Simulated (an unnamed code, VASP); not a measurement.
# BaS in VASP and in the unnamed code

INCAR

```
PREC     = Accurate       # precision mode
ENCUT    = 600            # plane-wave cutoff, eV
EDIFF    = 1E-6           # SCF threshold, eV
ISMEAR   = 0              # smearing method
SIGMA    = 0.02           # smearing width, eV
LREAL    = False          # projectors in reciprocal space
LASPH    = True           # aspherical terms in the spheres
NELM     = 60             # most SCF steps
ALGO     = Normal         # electronic algorithm
ISIF     = 3              # what is computed and relaxed
LWAVE    = False          # write WAVECAR
LCHARG   = False          # write CHGCAR
GGA      = PS             # functional
IBRION   = 2              # ionic algorithm
NSW      = 80             # ionic steps
EDIFFG   = -0.01          # ionic threshold
```

File KPOINTS:

```
Automatic mesh
0
Gamma
  6 6 4
```

Contents of POSCAR:

```
BaS
1.0
    5.3064477785      0.0000000000      0.0000000000
   -2.6532238893      4.5955185801      0.0000000000
    0.0000000000      0.0000000000      6.2927561454
Ba S
2 2
Direct
    0.6666666667      0.3333333333      0.4374966559
    0.3333333333      0.6666666667     -0.0625033441
    0.6666666667      0.3333333333      0.9375043441
    0.3333333333      0.6666666667      0.4375043441
```

Input for the unnamed code:

```yaml
crystal:
  lattice:
    - [5.3064477785, 0.0, 0.0]
    - [-2.6532238893, 4.5955185801, 0.0]
    - [0.0, 0.0, 6.2927561454]
  atoms:
    - { symbol: Ba, position: [0.6666666667, 0.3333333333, 0.4374966559] }
    - { symbol: Ba, position: [0.3333333333, 0.6666666667, -0.0625033441] }
    - { symbol: S, position: [0.6666666667, 0.3333333333, 0.9375043441] }
    - { symbol: S, position: [0.3333333333, 0.6666666667, 0.4375043441] }
basis:
  ecutwfc: 420
kpoints:
  mp_grid: { grid: [6, 6, 4] }
hamiltonian:
  xc: pbesol
scf:
  occupations: { method: gaussian, width: 0.02 }
output:
  forces: true
  stress: true
  eigenvalues: true
relax:
  adjacent_minimum: "off"
  f_tol: 0.01
  max_steps: 60
  cell: { stress_tol: 0.1 }
```

Alike in both runs: task relaxation of cell and atoms; functional PBEsol; k mesh 6 × 6 × 4; occupations gaussian, width 0.02 eV; no spin polarisation.

|  | VASP | unnamed code |
| --- | --- | --- |
| version | VASP 6.6.1 | unnamed code |
| potentials or method | VASP PAW PBE potentials, release 64 (Ba_sv, S), cutoff 600 eV | scalar-relativistic, plane waves, PAW |
| valence electrons in the cell | 32 | 32 |

The unnamed code gave:

```
gap on the k mesh at the Fermi level, each at its own relaxed structure (eV)  : 2.40
relaxed volume (Å³/atom)                                                      : 38.36
relaxed length of the cell vector where the two differ most in proportion (Å) : 5.306
```

Problem. Which values does VASP return?

Solution. gap on the k mesh at the Fermi level, each at its own relaxed structure (eV): 2.32; relaxed volume (Å³/atom): 38.97; relaxed length of the cell vector where the two differ most in proportion (Å): 5.334.

VASP's potentials were made for PBE, not for PBEsol. The unnamed code's warnings: structure snapped to symmetry.

Neither program's run includes spin-orbit coupling.

How long it took:

- unnamed code: 9.6 s of wall time on 1 thread of an Arm Neoverse V2, started by `dft run input.yaml --threads 1 --pin off --max-ram 2560MiB --backend cpu --events-out ev --progress --plain --runs-dir out`.

Each time is that of a single run on a host shared with other jobs, which can slow it. The unnamed code's time covers its whole relaxation, of 2 steps. The unnamed code was a development build.
